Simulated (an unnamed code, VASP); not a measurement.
# Fe in VASP and in the unnamed code

```
CELL_PARAMETERS angstrom
2.52494 0.00000 0.00000
-1.26247 2.18666 0.00000
0.00000 0.00000 4.40957
ATOMIC_POSITIONS crystal
Fe 0.33333 0.66667 0.25000
Fe 0.66667 0.33333 0.75000
```

Alike in both runs: functional r2SCAN; k mesh 6 × 6 × 4; occupations gaussian, width 0.1 eV; collinear spin.

The unnamed code relaxed the structure, and its values are those at the end. VASP's run is a single point on that final structure, the one shown.

```csv
,VASP,unnamed code
version,VASP 6.6.1,unnamed code
potentials or method,"VASP PAW PBE potentials, release 64 (Fe_sv)","scalar-relativistic, plane waves, PAW"
plane-wave cutoff (eV),760,500
valence electrons in the cell,32,32
```

The unnamed code gave:

| Property | Result |
| --- | --- |
| gap on the k mesh at the Fermi level (eV) | none |
| pressure (GPa) | -0.2 |
| net moment per atom (μB) | 2.76 |
| size of the moment on the site where the two differ most (μB) | 2.87 |

Question: What did VASP give for the same quantities?

Answer: gap on the k mesh at the Fermi level (eV): none; pressure (GPa): -0.9; net moment per atom (μB): 2.76; size of the moment on the site where the two differ most (μB): 2.82.

VASP's potentials were made for PBE, not for r2SCAN. Site moments also hang on the region over which each program counts them. A gap of «none» marks a metal or a gap that the smearing closes.

The k mesh is coarse, so the values compare programs but aren't converged.

Cost of the runs:

|  | VASP | unnamed code |
| --- | --- | --- |
| wall time | not given | 86 s |
| run on | 1 core | 1 thread |
| processor | AMD EPYC 9R45 (Zen 5) | Arm Neoverse V1 |
| launch command | `mpirun -np 1 vasp_std > vasp.out` | `dft run input.yaml --threads 1 --pin off --max-ram 2560MiB --backend cpu --events-out ev --progress --plain --runs-dir out` |

Each time is that of a single run on a shared host, so it is rough. The unnamed code's time covers its whole relaxation, of 9 steps. The unnamed code was a development build.
